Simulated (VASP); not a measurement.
A run of VASP 6.6.1 is set up as follows.

The input INCAR:

```
SYSTEM = HfN
PREC = Accurate
ENCUT = 520
EDIFF = 1E-6
ISMEAR = 1
SIGMA = 0.1
LREAL = .False.
LASPH = .True.
NELM = 120
ALGO = Normal
ISIF = 2
LWAVE = .False.
LCHARG = .False.
LDIPOL = .True.
IDIPOL = 3
DIPOL = 0.5 0.5 0.364
GGA = PS
NBANDS = 40
GGA_COMPAT = .False.
NELMDL = -8
```

KPOINTS

```
regular mesh
0
Gamma
  10 10 1
  0 0 0
```

File POSCAR:

```
HfN
1.0
    3.1831898950      0.0000000000      0.0000000000
    0.0000000000      3.1831898950      0.0000000000
    0.0000000000      0.0000000000     25.6548486689
Hf N
4 4
Direct
    0.0000000000      0.0000000000      0.2338739190
    0.5000000000      0.5000000000      0.3203844113
    0.0000000000      0.0000000000      0.4078235575
    0.5000000000      0.5000000000      0.4994969551
    0.5000000000      0.5000000000      0.2338739190
    0.0000000000      0.0000000000      0.3178880082
    0.5000000000      0.5000000000      0.4096502968
    0.0000000000      0.0000000000      0.4915521536
```

Potentials or basis: VASP PAW PBE potentials, release 64 (Hf_pv, N).

The run is started by

```bash
$ cat potpaw_PBE.64/Hf_pv/POTCAR potpaw_PBE.64/N/POTCAR > POTCAR
$ mpirun -np 1 vasp_std > vasp.out
```

(1) Estimate the band gap on the k mesh.

(2) Predict the largest force.

Results:

(1) zero (bands 30 and 31 overlap by 2.77 eV).

(2) 2.347 eV/Å.

Caveat: the PAW data sets were made with another functional, which shifts forces and pressure a little; spin-orbit coupling is left out, which moves the levels of the heavy elements.

Time and hardware: the PBEsol single point behind this (8 atoms in its input) took 8.4 min of wall time on one MPI rank of Intel Xeon (Emerald Rapids). The host was shared with other jobs, which can slow a run.
